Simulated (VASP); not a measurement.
# Si8W3 (a cell with a defect) in VASP: single point with PBE

Aim: the single point of Si8W3 (a cell with a defect) with PBE.

All numbers are computed with VASP 6.6.1; they aren't measurements. Logs are shortened: lines on timing, memory, paths and dates and some standing lists are left out, and cuts for length are marked.

## (1) The cell of the first run

The cell holds a defect, 11 atoms: a = 4.567 Å, b = 4.567 Å, c = 7.868 Å, α = 90.00°, β = 90.00°, γ = 90.00°.

## (2) Single point, PBE

The input, INCAR:

```
PREC = Accurate
ENCUT = 520
EDIFF = 1E-6
ISMEAR = 1
SIGMA = 0.1
LREAL = False
LASPH = True
NELM = 80
ALGO = Normal
ISIF = 2
LWAVE = False
LCHARG = False
GGA = PE
NBANDS = 48
```

The input, KPOINTS:

```
regular mesh
0
Gamma
  4 4 3
```

The input, POSCAR:

```
Si8W3
1.0
    3.2292007300      3.2292007300      0.0000000000
   -3.2292007300      3.2292007300      0.0000000000
    0.0000000000      0.0000000000      7.8679106400
Si W
8 3
Direct
    0.0685836894     -0.0598521170      0.3320171160
   -0.0365751497      0.4603756856      0.8192036355
    0.5352635666      0.0392721019      0.8194085183
    0.4304651882      0.5588350341      0.3317006407
    0.0584223515     -0.0686868109      0.6680637644
   -0.0397791933      0.4636178191      0.1799487901
    0.5383945271      0.0359191050      0.1798866389
    0.4397369872      0.5691529123      0.6676350610
    0.0219862455     -0.0229465450     -0.0000574485
   -0.2502862372      0.2501571031      0.5000271584
    0.4768800792      0.5227425116     -0.0001863265
```

Potentials or basis: VASP PAW PBE potentials, release 64 (Si, W_sv).

The run is started by

```sh
$ cat potpaw_PBE.64/Si/POTCAR potpaw_PBE.64/W_sv/POTCAR > POTCAR
$ mpirun -np 1 vasp_std > vasp.out
```

OUTCAR:

```text
PREC = Accurate
   ENCUT = 520
   EDIFF = 1E-6
   ISMEAR = 1
   LREAL = False
   LASPH = True
   NELM = 80
   ISIF = 2
   GGA = PE

 ion  position               nearest neighbor table
   1  0.069  0.940  0.332-   4 2.40  10 2.42   7 2.50   6 2.53   9 2.63   5 2.64   6 2.72   7 2.74

   2  0.963  0.460  0.819-   5 2.50   8 2.53   9 2.64  11 2.65   8 2.72   5 2.73   3 2.74  11 2.76
                             9 2.77   6 2.84  10 2.86
   3  0.535  0.039  0.819-   8 2.50   5 2.53  11 2.64   9 2.65   5 2.71   8 2.73   2 2.74   9 2.76
                            11 2.77   7 2.84  10 2.86
   4  0.430  0.559  0.332-   1 2.40  10 2.42   6 2.50   7 2.53  11 2.63   8 2.64   7 2.72   6 2.73

   5  0.058  0.931  0.668-   8 2.40  10 2.42   2 2.50   3 2.53   9 2.62   1 2.64   3 2.71   2 2.73

   6  0.960  0.464  0.180-   4 2.50   1 2.53  11 2.64   9 2.65   1 2.72   4 2.73   7 2.74   9 2.75
                            11 2.77   2 2.84  10 2.87
   7  0.538  0.036  0.180-   1 2.50   4 2.53   9 2.64  11 2.65   4 2.72   1 2.74   6 2.74  11 2.75
                             9 2.76   3 2.84  10 2.87
   8  0.440  0.569  0.668-   5 2.40  10 2.42   3 2.50   2 2.53  11 2.63   4 2.64   2 2.72   3 2.73

   9  0.022  0.977  1.000-   5 2.62   1 2.63   7 2.64   2 2.64   6 2.65   3 2.65   6 2.75   3 2.76
                             7 2.76   2 2.77  11 2.94  11 3.24  11 3.24
  10  0.750  0.250  0.500-   5 2.42   8 2.42   4 2.42   1 2.42   2 2.86   3 2.86   6 2.87   7 2.87

  11  0.477  0.523  1.000-   4 2.63   8 2.63   6 2.64   3 2.64   7 2.65   2 2.65   7 2.75   2 2.76
                             6 2.77   3 2.77   9 2.94   9 3.24   9 3.24

  LATTYP: Found a simple tetragonal cell.
 ALAT       =     4.5667794680
 C/A-ratio  =     1.7228575838

  Lattice vectors:

 A1 = (   3.2292007300,   3.2292007300,   0.0000000000)
 A2 = (  -3.2292007300,   3.2292007300,   0.0000000000)
 A3 = (   0.0000000000,   0.0000000000,   7.8679106400)

Analysis of symmetry for initial positions (statically):
=====================================================================
 Subroutine PRICEL returns:
 Original cell was already a primitive cell.

 Routine SETGRP: Setting up the symmetry group for a
 simple tetragonal supercell.

 Subroutine GETGRP returns: Found  1 space group operations
 (whereof  1 operations were pure point group operations)
 out of a pool of 16 trial point group operations.

The static configuration has the point symmetry C_1 .

Analysis of symmetry for dynamics (positions and initial velocities):
=====================================================================
 Subroutine PRICEL returns:
 Original cell was already a primitive cell.

 Routine SETGRP: Setting up the symmetry group for a
 simple tetragonal supercell.

 Subroutine GETGRP returns: Found  1 space group operations
 (whereof  1 operations were pure point group operations)
 out of a pool of 16 trial point group operations.

The dynamic configuration has the point symmetry C_1 .

 Subroutine INISYM returns: Found  1 space group operations
 (whereof  1 operations are pure point group operations),
 and found     1 'primitive' translations

----------------------------------------------------------------------------------------

                                     Primitive cell

  volume of cell :     164.0890

  direct lattice vectors                    reciprocal lattice vectors
     3.229200730  3.229200730  0.000000000     0.154837076  0.154837076  0.000000000
    -3.229200730  3.229200730  0.000000000    -0.154837076  0.154837076  0.000000000
     0.000000000  0.000000000  7.867910640     0.000000000  0.000000000  0.127098546

  length of vectors
     4.566779468  4.566779468  7.867910640     0.218972693  0.218972693  0.127098546

  position of ions in fractional coordinates (direct lattice)
     0.068583689  0.940147883  0.332017116
     0.963424850  0.460375686  0.819203636
     0.535263567  0.039272102  0.819408518
     0.430465188  0.558835034  0.331700641
     0.058422351  0.931313189  0.668063764
     0.960220807  0.463617819  0.179948790
     0.538394527  0.035919105  0.179886639
     0.439736987  0.569152912  0.667635061
     0.021986246  0.977053455  0.999942551
     0.749713763  0.250157103  0.500027158
     0.476880079  0.522742512  0.999813674

  ion indices of the primitive-cell ions
   primitive index   ion index
                 1           1
                 2           2
                 3           3
                 4           4
                 5           5
                 6           6
                 7           7
                 8           8
                 9           9
                10          10
                11          11

----------------------------------------------------------------------------------------

 KPOINTS: regular mesh

Automatic generation of k-mesh.
 Grid dimensions read from file:
 generate k-points for:    4    4    3

 Generating k-lattice:

  Cartesian coordinates                     Fractional coordinates (reciprocal lattice)
     0.038709269  0.038709269  0.000000000     0.250000000  0.000000000  0.000000000
    -0.038709269  0.038709269  0.000000000     0.000000000  0.250000000  0.000000000
     0.000000000  0.000000000  0.042366182     0.000000000  0.000000000  0.333333333

  Length of vectors
     0.054743173  0.054743173  0.042366182

  Shift w.r.t. Gamma in fractional coordinates (k-lattice)
     0.000000000  0.000000000  0.000000000

 Subroutine IBZKPT returns following result:
 ===========================================

 Found     26 irreducible k-points:

 Following reciprocal coordinates:
            Coordinates               Weight
  0.000000  0.000000  0.000000      1.000000
  0.250000  0.000000  0.000000      2.000000
  0.000000  0.250000  0.000000      2.000000
  0.500000  0.000000  0.000000      1.000000
  0.000000  0.500000  0.000000      1.000000
  0.250000  0.250000  0.000000      2.000000
[... 16 lines left out ...]
 -0.250000  0.500000  0.333333      2.000000
  0.500000 -0.250000  0.333333      2.000000
 [... further k-points ...]
   k-points           NKPTS =     26   k-points in BZ     NKDIM =     26   number of bands    NBANDS=     48
   number of dos      NEDOS =    301   number of ions     NIONS =     11
   total plane-waves  NPLWV =  77760
   dimension x,y,z NGX =    36 NGY =   36 NGZ =   60
   dimension x,y,z NGXF=    72 NGYF=   72 NGZF=  120
   ions per type =               8   3
   NGX,Y,Z   is equivalent  to a cutoff of  13.11, 13.11, 12.68 a.u.
   NGXF,Y,Z  is equivalent  to a cutoff of  26.21, 26.21, 25.36 a.u.
 SYSTEM =  unknown system
   PREC   = accura    normal or accurate (medium, high low for compatibility)
   ISTART =      0    job   : 0-new  1-cont  2-samecut
   ICHARG =      2    charge: 1-file 2-atom 10-const
   ISPIN  =      1    spin polarized calculation?
   LNONCOLLINEAR =      F non collinear calculations
   LSORBIT =      F    spin-orbit coupling
   LASPH  =      T    aspherical Exc in radial PAW
   ENCUT  =  520.0 eV  38.22 Ry    6.18 a.u.   8.49  8.49 14.63*2*pi/ulx,y,z
   NELM   =     80;   NELMIN=  2; NELMDL= -5     # of ELM steps
   EDIFF  = 0.1E-05   stopping-criterion for ELM
   LREAL  =      F    real-space projection
   EDIFFG = 0.1E-04   stopping-criterion for IOM
   NSW    =      0    number of steps for IOM
   IBRION =     -1    ionic relax: 0-MD 1-quasi-New 2-CG
   NFREE  =      0    steps in history (QN), initial steepest desc. (CG)
   ISIF   =      2    stress and relaxation
   ISYM   =      2    0-nonsym 1-usesym 2-fastsym
   POTIM  = 0.5000    time-step for ionic-motion
   TEBEG  =    0.0;   TEEND  =   0.0 temperature during run
   PSTRESS=    0.0 pullay stress
   NELECT =      74.0000    total number of electrons
   NUPDOWN=      -1.0000    fix difference up-down
   EMIN   =  10.00;   EMAX   =-10.00  energy-range for DOS
   EFERMI =   0.00;   METHOD = LEGACY
   ISMEAR =     1;   SIGMA  =   0.10  broadening in eV -4-tet -1-fermi 0-gaus
   EFERMI_NEDOS =   21; number of points for ismear=-14 and -15
   IALGO  =     38    algorithm
   IMIX   =      4    mixing-type and parameters
     AMIX     =   0.40;   BMIX     =  1.00
     AMIX_MAG =   1.60;   BMIX_MAG =  1.00
  volume/ion in A,a.u.               =      14.92       100.67
  Fermi-wavevector in a.u.,A,eV,Ry     =   1.255429  2.372417 21.444177  1.576103
  Thomas-Fermi vector in A             =   2.389186
   LORBIT       =      0    0 simple, 1 ext, 2 COOP (PROOUT), +10 PAW based schemes
   GGA     = PE    functional components
   LHFCALC =     F    Hartree Fock is set to
   AEXX    =    0.0000 exact exchange contribution
   IVDW    =     0    specifies the selected vdW correction
   LEPSILON=     F    determine dielectric tensor
   LRPA    =     F    only Hartree local field effects (RPA)
 non-spin polarized calculation
 Methfessel and Paxton  Order N= 1 SIGMA  =   0.10
  energy-cutoff  :      520.00
  volume of cell :      164.09
 maximum number of plane-waves:      4451
 NGX is ok and might be reduce to    36

 number of electron      74.0000003 magnetization

 Free energy of the ion-electron system (eV)
  ---------------------------------------------------
  ext. energy  EPLUGINS =         0.00000000
  ---------------------------------------------------
  free energy    TOTEN  =       -78.86250516 eV

  energy without entropy =      -78.85208703  energy(sigma->0) =      -78.85903245

 E-fermi :  10.2215     XC(G=0): -11.7862

 val. band max:       10.2094455100   @ k =   0.0000   0.0000   0.3333
 cond. band min:      10.2236936822   @ k =  -0.2500   0.0000   0.3333
 fundamental gap:      0.0142481722
 Fermi energy:        10.2214705990

 k-point     1 :       0.0000    0.0000    0.0000
  band No.  band energies     occupation
      1     -63.6848      2.00000
      2     -63.6654      2.00000
      3     -63.3530      2.00000
      4     -28.0654      2.00000
      5     -28.0512      2.00000
      6     -27.9202      2.00000
[... 40 lines left out ...]
     47      13.2934      0.00000
     48      13.6460      0.00000
[... 1171 lines left out ...]
     47      13.7048      0.00000
     48      13.8762      0.00000

 [... further k-points ...]

------------------------ aborting loop because EDIFF is reached ----------------------------------------

  FORCE on cell =-STRESS in cart. coord.  units (eV):
  Direction    XX          YY          ZZ          XY          YZ          ZX
  --------------------------------------------------------------------------------------
  -------------------------------------------------------------------------------------
  Total        5.9433428     -1.0950896     -4.0949080     -0.0091826      0.0189603      0.0269107
  in kB       58.0312414    -10.6925360    -39.9829865     -0.0896599      0.1851300      0.2627578
  external PRESSURE =       2.4519063 kB  Pullay stress =       0.0000000 kB

 VOLUME and BASIS-vectors are now :
 -----------------------------------------------------------------------------
  energy-cutoff  :      520.00
  volume of cell :      164.09
      direct lattice vectors                 reciprocal lattice vectors
     3.229200730  3.229200730  0.000000000     0.154837076  0.154837076  0.000000000
    -3.229200730  3.229200730  0.000000000    -0.154837076  0.154837076  0.000000000
     0.000000000  0.000000000  7.867910640     0.000000000  0.000000000  0.127098546

 POSITION                                       TOTAL-FORCE (eV/Angst)
 -----------------------------------------------------------------------------------
     -2.81446      3.25740      2.61228        -0.027075     -0.018028     -0.002165
      1.62445      4.59774      6.44542        -0.001750      0.001607     -0.004216
      1.60166      1.85529      6.44703         0.001079      0.000464     -0.012313
     -0.41453      3.19465      2.60979         0.014773      0.017224      0.001637
     -2.81874      3.19605      5.25627         0.002908      0.012184     -0.000020
      1.60363      4.59786      1.41582        -0.003218      0.010222      0.017829
      1.62259      1.85457      1.41533         0.004570     -0.007631      0.023255
     -0.41791      3.25791      5.25289         0.014427     -0.014625      0.006812
     -3.08410      3.22610      7.86746        -0.007359     -0.002898     -0.005643
      1.61317      3.22878      3.93417        -0.003320      0.005590     -0.014753
     -0.14810      3.22798      7.86644         0.004965     -0.004109     -0.010423
 -----------------------------------------------------------------------------------
    total drift:                               -0.000183      0.000023     -0.000003

  FREE ENERGIE OF THE ION-ELECTRON SYSTEM (eV)
  ---------------------------------------------------
  free  energy   TOTEN  =       -78.8625051550 eV

  energy  without entropy=      -78.8520870279  energy(sigma->0) =      -78.85903245
```

Run time: 3.2 min. Hardware: 1 thread of Intel Xeon Platinum 8488C (Sapphire Rapids), shared host; peak memory 0.35 GiB.

What came out:

* Free energy: -78.8625 eV
* Pressure: 0.2 GPa
* Largest force: 0.033 eV/Å
* Band gap on the k mesh: zero (bands 37 and 38 overlap by 0.39 eV)

Forces on the atoms (eV/Å):
```
Si  -0.027 -0.018 -0.002
Si  -0.002  0.002 -0.004
Si   0.001  0.000 -0.012
Si   0.015  0.017  0.002
Si   0.003  0.012  0.000
Si  -0.003  0.010  0.018
Si   0.005 -0.008  0.023
Si   0.014 -0.015  0.007
W   -0.007 -0.003 -0.006
W   -0.003  0.006 -0.015
W    0.005 -0.004 -0.010
```

Levels at points of the mesh, in eV from the Fermi level:
```
           k point  band 33  band 34  band 35  band 36  band 37  band 38  band 39  band 40  band 41  band 42
(0.00, 0.00, 0.00)    -1.26    -0.98    -0.73    -0.42    -0.22    -0.13     0.01     0.03     1.04     1.92
(0.50, 0.00, 0.00)    -1.84    -1.64    -1.32    -0.38    -0.06     0.38     1.31     1.35     1.57     1.83
(0.00, 0.50, 0.00)    -1.83    -1.63    -1.32    -0.38    -0.07     0.39     1.31     1.34     1.57     1.84
(0.50, 0.50, 0.00)    -0.55    -0.43    -0.35    -0.19     0.16     0.80     1.18     1.31     2.05     2.55
```

Caveat: spin-orbit coupling is left out, which moves the levels of the heavy elements.
